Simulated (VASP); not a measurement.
# Sr2SO (P4/mmm) in VASP: a series of runs

Aim: see how the results for Sr2SO move with the level of theory and the settings. Levels: PBE+D3(BJ), PBE. Tasks: single point.

All numbers are computed with VASP 6.6.1; they aren't measurements. Logs are shortened: lines on timing, memory, paths and dates and some standing lists are left out, and cuts for length are marked.

### 1 The cell of the first run

Symmetry: P4/mmm, No. 123, tetragonal system. Conventional cell: a = 4.043 Å, b = 4.043 Å, c = 5.718 Å, α = 90.00°, β = 90.00°, γ = 90.00°. Within 3.8 Å of Sr (site symmetry 4/mmm) lie 2 S at 2.86 Å and 4 O at 2.86 Å. Within 3.8 Å of Sr (site symmetry 4/mmm) lie 2 O at 2.86 Å and 4 S at 2.86 Å. S (site symmetry 4/mmm) has 6 Sr at 2.86 Å within 3.8 Å. O (site symmetry 4/mmm) has 6 Sr at 2.86 Å within 3.8 Å.

### 2 Single point, PBE+D3(BJ)

The input, INCAR:

```
SYSTEM = Sr2SO
  ALGO = Normal
  EDIFF = 1E-6
  ENCUT = 600
  GGA = PE
  GGA_COMPAT = .False.
  ISIF = 2
  ISMEAR = 0
  IVDW = 12
  LASPH = .True.
  LCHARG = .False.
  LREAL = .False.
  LWAVE = .False.
  NBANDS = 24
  NELM = 120
  PREC = Accurate
  SIGMA = 0.1
```

The input, KPOINTS:

```
k-points
0
Gamma
  2 2 1
  0 0 0
```

The input, POSCAR:

```
Sr2SO
1.0
    4.0432370000      0.0000000000      0.0000000000
    0.0000000000      4.0432370000      0.0000000000
    0.0000000000      0.0000000000      5.7180000000
Sr S O
2 1 1
Direct
    0.0000000000      0.0000000000      0.0000000000
    0.5000000000      0.5000000000      0.5000000000
    0.0000000000      0.0000000000      0.5000000000
    0.5000000000      0.5000000000      0.0000000000
```

Potentials or basis: VASP PAW PBE potentials, release 64 (Sr_sv, S, O).

The run is started by

```bash
$ cat potpaw_PBE.64/Sr_sv/POTCAR potpaw_PBE.64/S/POTCAR potpaw_PBE.64/O/POTCAR > POTCAR
$ mpirun -np 1 vasp_std > vasp.out
```

OUTCAR:

```text
SYSTEM = Sr2SO
   EDIFF = 1E-6
   ENCUT = 600
   GGA = PE
   ISIF = 2
   ISMEAR = 0
   IVDW = 12
   LASPH = .True.
   LREAL = .False.
   NELM = 120
   PREC = Accurate
 IVDW          = 12

 ion  position               nearest neighbor table
   1  0.000  0.000  0.000-   3 2.86   3 2.86   4 2.86   4 2.86   4 2.86   4 2.86   2 4.04   2 4.04
                             2 4.04   2 4.04   2 4.04   2 4.04   2 4.04   2 4.04
   2  0.500  0.500  0.500-   4 2.86   4 2.86   3 2.86   3 2.86   3 2.86   3 2.86   1 4.04   1 4.04
                             1 4.04   1 4.04   1 4.04   1 4.04   1 4.04   1 4.04
   3  0.000  0.000  0.500-   1 2.86   1 2.86   2 2.86   2 2.86   2 2.86   2 2.86
   4  0.500  0.500  0.000-   2 2.86   2 2.86   1 2.86   1 2.86   1 2.86   1 2.86

  LATTYP: Found a simple tetragonal cell.
 ALAT       =     4.0432370000
 C/A-ratio  =     1.4142134137

  Lattice vectors:

 A1 = (   4.0432370000,   0.0000000000,   0.0000000000)
 A2 = (   0.0000000000,   4.0432370000,   0.0000000000)
 A3 = (   0.0000000000,   0.0000000000,   5.7180000000)

Analysis of symmetry for initial positions (statically):
=====================================================================
 Subroutine PRICEL returns:
 Original cell was already a primitive cell.

 Routine SETGRP: Setting up the symmetry group for a
 simple tetragonal supercell.

 Subroutine GETGRP returns: Found 16 space group operations
 (whereof 16 operations were pure point group operations)
 out of a pool of 16 trial point group operations.

The static configuration has the point symmetry D_4h.

Analysis of symmetry for dynamics (positions and initial velocities):
=====================================================================
 Subroutine PRICEL returns:
 Original cell was already a primitive cell.

 Routine SETGRP: Setting up the symmetry group for a
 simple tetragonal supercell.

 Subroutine GETGRP returns: Found 16 space group operations
 (whereof 16 operations were pure point group operations)
 out of a pool of 16 trial point group operations.

The dynamic configuration has the point symmetry D_4h.

 Subroutine INISYM returns: Found 16 space group operations
 (whereof 16 operations are pure point group operations),
 and found     1 'primitive' translations

----------------------------------------------------------------------------------------

                                     Primitive cell

  volume of cell :      93.4765

  direct lattice vectors                    reciprocal lattice vectors
     4.043237000  0.000000000  0.000000000     0.247326585  0.000000000  0.000000000
     0.000000000  4.043237000  0.000000000     0.000000000  0.247326585  0.000000000
     0.000000000  0.000000000  5.718000000     0.000000000  0.000000000  0.174886324

  length of vectors
     4.043237000  4.043237000  5.718000000     0.247326585  0.247326585  0.174886324

  position of ions in fractional coordinates (direct lattice)
     0.000000000  0.000000000  0.000000000
     0.500000000  0.500000000  0.500000000
     0.000000000  0.000000000  0.500000000
     0.500000000  0.500000000  0.000000000

  ion indices of the primitive-cell ions
   primitive index   ion index
                 1           1
                 2           2
                 3           3
                 4           4

----------------------------------------------------------------------------------------

 KPOINTS: k-points

Automatic generation of k-mesh.
 Grid dimensions read from file:
 generate k-points for:    2    2    1

 Generating k-lattice:

  Cartesian coordinates                     Fractional coordinates (reciprocal lattice)
     0.123663293  0.000000000  0.000000000     0.500000000  0.000000000  0.000000000
     0.000000000  0.123663293  0.000000000     0.000000000  0.500000000  0.000000000
     0.000000000  0.000000000  0.174886324     0.000000000  0.000000000  1.000000000

  Length of vectors
     0.123663293  0.123663293  0.174886324

  Shift w.r.t. Gamma in fractional coordinates (k-lattice)
     0.000000000  0.000000000  0.000000000

 Subroutine IBZKPT returns following result:
 ===========================================

 Found      3 irreducible k-points:

 Following reciprocal coordinates:
            Coordinates               Weight
  0.000000  0.000000  0.000000      1.000000
  0.500000  0.000000  0.000000      2.000000
  0.500000  0.500000  0.000000      1.000000
   k-points           NKPTS =      3   k-points in BZ     NKDIM =      3   number of bands    NBANDS=     24
   number of dos      NEDOS =    301   number of ions     NIONS =      4
   total plane-waves  NPLWV =  49152
   dimension x,y,z NGX =    32 NGY =   32 NGZ =   48
   dimension x,y,z NGXF=    64 NGYF=   64 NGZF=   96
   ions per type =               2   1   1
   NGX,Y,Z   is equivalent  to a cutoff of  13.16, 13.16, 13.96 a.u.
   NGXF,Y,Z  is equivalent  to a cutoff of  26.31, 26.31, 27.91 a.u.
 SYSTEM =  Sr2SO
   PREC   = accura    normal or accurate (medium, high low for compatibility)
   ISTART =      0    job   : 0-new  1-cont  2-samecut
   ICHARG =      2    charge: 1-file 2-atom 10-const
   ISPIN  =      1    spin polarized calculation?
   LNONCOLLINEAR =      F non collinear calculations
   LSORBIT =      F    spin-orbit coupling
   LASPH  =      T    aspherical Exc in radial PAW
   ENCUT  =  600.0 eV  44.10 Ry    6.64 a.u.   8.08  8.08 11.42*2*pi/ulx,y,z
   NELM   =    120;   NELMIN=  2; NELMDL= -5     # of ELM steps
   EDIFF  = 0.1E-05   stopping-criterion for ELM
   LREAL  =      F    real-space projection
   EDIFFG = 0.1E-04   stopping-criterion for IOM
   NSW    =      0    number of steps for IOM
   IBRION =     -1    ionic relax: 0-MD 1-quasi-New 2-CG
   NFREE  =      0    steps in history (QN), initial steepest desc. (CG)
   ISIF   =      2    stress and relaxation
   ISYM   =      2    0-nonsym 1-usesym 2-fastsym
   POTIM  = 0.5000    time-step for ionic-motion
   TEBEG  =    0.0;   TEEND  =   0.0 temperature during run
   PSTRESS=    0.0 pullay stress
   NELECT =      32.0000    total number of electrons
   NUPDOWN=      -1.0000    fix difference up-down
   EMIN   =  10.00;   EMAX   =-10.00  energy-range for DOS
   EFERMI =   0.00;   METHOD = LEGACY
   ISMEAR =     0;   SIGMA  =   0.10  broadening in eV -4-tet -1-fermi 0-gaus
   EFERMI_NEDOS =   21; number of points for ismear=-14 and -15
   IALGO  =     38    algorithm
   IMIX   =      4    mixing-type and parameters
     AMIX     =   0.40;   BMIX     =  1.00
     AMIX_MAG =   1.60;   BMIX_MAG =  1.00
  volume/ion in A,a.u.               =      23.37       157.70
  Fermi-wavevector in a.u.,A,eV,Ry     =   1.145225  2.164161 17.844574  1.311539
  Thomas-Fermi vector in A             =   2.281914
   LORBIT       =      0    0 simple, 1 ext, 2 COOP (PROOUT), +10 PAW based schemes
   GGA     = PE    functional components
   LHFCALC =     F    Hartree Fock is set to
   AEXX    =    0.0000 exact exchange contribution
   IVDW    =    12    specifies the selected vdW correction
   LEPSILON=     F    determine dielectric tensor
   LRPA    =     F    only Hartree local field effects (RPA)
 non-spin polarized calculation
 Gauss-broadening in eV      SIGMA  =   0.10
  energy-cutoff  :      600.00
  volume of cell :       93.48
 maximum number of plane-waves:      3176
   NGX = 17   NGY = 17   NGZ = 23

 number of electron      32.0000001 magnetization

 Free energy of the ion-electron system (eV)
  ---------------------------------------------------
  ext. energy  EPLUGINS =         0.00000000
  ---------------------------------------------------
  free energy    TOTEN  =       -19.07922934 eV

  energy without entropy =      -19.07922934  energy(sigma->0) =      -19.07922934

 E-fermi :   2.7226     XC(G=0):  -9.0838

 val. band max:        2.1688111580   @ k =   0.0000   0.0000   0.0000
 cond. band min:       4.0798215812   @ k =   0.0000   0.0000   0.0000
 fundamental gap:      1.9110104232
 Fermi energy:         2.7226132247

 k-point     1 :       0.0000    0.0000    0.0000
  band No.  band energies     occupation
      1     -31.8256      2.00000
      2     -31.7270      2.00000
      3     -14.1358      2.00000
      4     -13.8274      2.00000
      5     -13.8274      2.00000
      6     -13.6766      2.00000
[... 16 lines left out ...]
     23       7.3248      0.00000
     24       8.8251      0.00000

 k-point     2 :       0.5000    0.0000    0.0000
  band No.  band energies     occupation
      1     -31.8095      2.00000
      2     -31.7193      2.00000
      3     -14.2021      2.00000
      4     -14.1576      2.00000
      5     -14.0228      2.00000
      6     -13.7504      2.00000
[... 16 lines left out ...]
     23       8.4220      0.00000
     24       8.8976      0.00000

 k-point     3 :       0.5000    0.5000    0.0000
  band No.  band energies     occupation
      1     -31.7997      2.00000
      2     -31.7071      2.00000
      3     -14.0635      2.00000
      4     -14.0635      2.00000
      5     -14.0020      2.00000
      6     -13.8029      2.00000
[... 16 lines left out ...]
     23      10.2689      0.00000
     24      10.3460      0.00000

------------------------ aborting loop because EDIFF is reached ----------------------------------------

 Edisp (eV)   -1.02706

 E8    (eV) :    -0.4895

  FORCE on cell =-STRESS in cart. coord.  units (eV):
  Direction    XX          YY          ZZ          XY          YZ          ZX
  --------------------------------------------------------------------------------------
  -------------------------------------------------------------------------------------
  Total      -0.95435    -0.95435     9.89679     0.00000     0.00000     0.00000
  in kB     -16.35740   -16.35740   169.62993     0.00000     0.00000     0.00000
  external pressure =       45.64 kB  Pullay stress =        0.00 kB

 VOLUME and BASIS-vectors are now :
 -----------------------------------------------------------------------------
  energy-cutoff  :      600.00
  volume of cell :       93.48
      direct lattice vectors                 reciprocal lattice vectors
     4.043237000  0.000000000  0.000000000     0.247326585  0.000000000  0.000000000
     0.000000000  4.043237000  0.000000000     0.000000000  0.247326585  0.000000000
     0.000000000  0.000000000  5.718000000     0.000000000  0.000000000  0.174886324

 POSITION                                       TOTAL-FORCE (eV/Angst)
 -----------------------------------------------------------------------------------
      0.00000      0.00000      0.00000         0.000000      0.000000      0.000000
      2.02162      2.02162      2.85900         0.000000      0.000000      0.000000
      0.00000      0.00000      2.85900         0.000000      0.000000      0.000000
      2.02162      2.02162      0.00000         0.000000      0.000000      0.000000
 -----------------------------------------------------------------------------------
    total drift:                                0.000000     -0.000000     -0.000000

  FREE ENERGIE OF THE ION-ELECTRON SYSTEM (eV)
  ---------------------------------------------------
  free  energy   TOTEN  =       -20.1062875759 eV

  energy  without entropy=      -20.1062875759  energy(sigma->0) =      -20.10628758
```

Run time: 10 s. Hardware: 1 thread of Intel Xeon (Emerald Rapids), shared host; peak memory 0.22 GiB.

What came out:

- Free energy: -20.1063 eV
- Pressure: 4.6 GPa
- Band gap on the k mesh: 1.91 eV
- Dispersion energy per atom: -0.257 eV

Caveat: the k points lie up to 1.10 Å⁻¹ apart, too coarse for converged energies, forces and pressures. A k mesh can miss the band edges.

### 3 Single point, PBE

The input, INCAR:

```
SYSTEM = Sr2SO
  PREC = Accurate
  ENCUT = 600
  EDIFF = 1E-6
  ISMEAR = 1
  SIGMA = 0.1
  LREAL = .FALSE.
  LASPH = .TRUE.
  NELM = 120
  ALGO = Normal
  ISIF = 2
  LWAVE = .FALSE.
  LCHARG = .TRUE.
  GGA = PE
  LELF = .TRUE.
  LVHAR = .TRUE.
  NBANDS = 24
  GGA_COMPAT = .FALSE.
```

The input, KPOINTS:

```
Automatic mesh
0
G
  4 4 4
  0 0 0
```

POSCAR is that of step 2.

Potentials or basis: VASP PAW PBE potentials, release 64 (Sr_sv, S, O).

The run is started by

```bash
$ cat potpaw_PBE.64/Sr_sv/POTCAR potpaw_PBE.64/S/POTCAR potpaw_PBE.64/O/POTCAR > POTCAR
$ mpirun -np 1 vasp_std > vasp.out
```

OUTCAR:

```text
SYSTEM = Sr2SO
   PREC = Accurate
   ENCUT = 600
   EDIFF = 1E-6
   ISMEAR = 1
   LREAL = .FALSE.
   LASPH = .TRUE.
   NELM = 120
   ISIF = 2
   GGA = PE

 ion  position               nearest neighbor table
   1  0.000  0.000  0.000-   3 2.86   3 2.86   4 2.86   4 2.86   4 2.86   4 2.86   2 4.04   2 4.04
                             2 4.04   2 4.04   2 4.04   2 4.04   2 4.04   2 4.04
   2  0.500  0.500  0.500-   4 2.86   4 2.86   3 2.86   3 2.86   3 2.86   3 2.86   1 4.04   1 4.04
                             1 4.04   1 4.04   1 4.04   1 4.04   1 4.04   1 4.04
   3  0.000  0.000  0.500-   1 2.86   1 2.86   2 2.86   2 2.86   2 2.86   2 2.86
   4  0.500  0.500  0.000-   2 2.86   2 2.86   1 2.86   1 2.86   1 2.86   1 2.86

  LATTYP: Found a simple tetragonal cell.
 ALAT       =     4.0432370000
 C/A-ratio  =     1.4142134137

  Lattice vectors:

 A1 = (   4.0432370000,   0.0000000000,   0.0000000000)
 A2 = (   0.0000000000,   4.0432370000,   0.0000000000)
 A3 = (   0.0000000000,   0.0000000000,   5.7180000000)

Analysis of symmetry for initial positions (statically):
=====================================================================
 Subroutine PRICEL returns:
 Original cell was already a primitive cell.

 Routine SETGRP: Setting up the symmetry group for a
 simple tetragonal supercell.
[... 167 lines left out ...]
 cond. band min:       4.0323329048   @ k =   0.0000   0.0000   0.0000
 fundamental gap:      2.1919257593
 Fermi energy:         1.8945640084

 k-point     1 :       0.0000    0.0000    0.0000
  band No.  band energies     occupation
      1     -31.7022      2.00000
      2     -31.6245      2.00000
      3     -14.0023      2.00000
      4     -13.7480      2.00000
      5     -13.7480      2.00000
      6     -13.5640      2.00000
[... 475 lines left out ...]
     23       9.3774      0.00000
     24      10.3055      0.00000

------------------------ aborting loop because EDIFF is reached ----------------------------------------

  FORCE on cell =-STRESS in cart. coord.  units (eV):
  Direction    XX          YY          ZZ          XY          YZ          ZX
  --------------------------------------------------------------------------------------
  -------------------------------------------------------------------------------------
  Total       -0.0006462     -0.0006462      0.0332942      0.0000000     -0.0000000      0.0000000
  in kB       -0.0110754     -0.0110754      0.5706590      0.0000000     -0.0000000      0.0000000
  external PRESSURE =       0.1828360 kB  Pullay stress =       0.0000000 kB

 VOLUME and BASIS-vectors are now :
 -----------------------------------------------------------------------------
  energy-cutoff  :      600.00
  volume of cell :       93.48
      direct lattice vectors                 reciprocal lattice vectors
     4.043237000  0.000000000  0.000000000     0.247326585  0.000000000  0.000000000
     0.000000000  4.043237000  0.000000000     0.000000000  0.247326585  0.000000000
     0.000000000  0.000000000  5.718000000     0.000000000  0.000000000  0.174886324

 POSITION                                       TOTAL-FORCE (eV/Angst)
 -----------------------------------------------------------------------------------
      0.00000      0.00000      0.00000         0.000000      0.000000      0.000000
      2.02162      2.02162      2.85900         0.000000      0.000000      0.000000
      0.00000      0.00000      2.85900         0.000000      0.000000      0.000000
      2.02162      2.02162      0.00000         0.000000      0.000000      0.000000
 -----------------------------------------------------------------------------------
    total drift:                                0.000000     -0.000000     -0.000000

  FREE ENERGIE OF THE ION-ELECTRON SYSTEM (eV)
  ---------------------------------------------------
  free  energy   TOTEN  =       -21.2193954473 eV

  energy  without entropy=      -21.2204316404  energy(sigma->0) =      -21.21974084
```

stdout:

```text
POSCAR found type information on POSCAR SrS O
 POSCAR found :  3 types and       4 ions
 scaLAPACK will be used
 LDA part: xc-table for (Slater+PW92), standard interpolation
 POSCAR, INCAR and KPOINTS ok, starting setup
 FFT: planning ... GRIDC
 FFT: planning ... GRID_SOFT
 FFT: planning ... GRID
 WAVECAR not read
 entering main loop
```

It took 47 s on 1 thread of Intel Xeon (Emerald Rapids), shared host; peak memory 0.24 GiB.

What came out:

| Item | Value |
| --- | --- |
| Free energy | -21.2194 eV |
| Pressure | 0.0 GPa |
| Band gap on the k mesh | 2.19 eV |
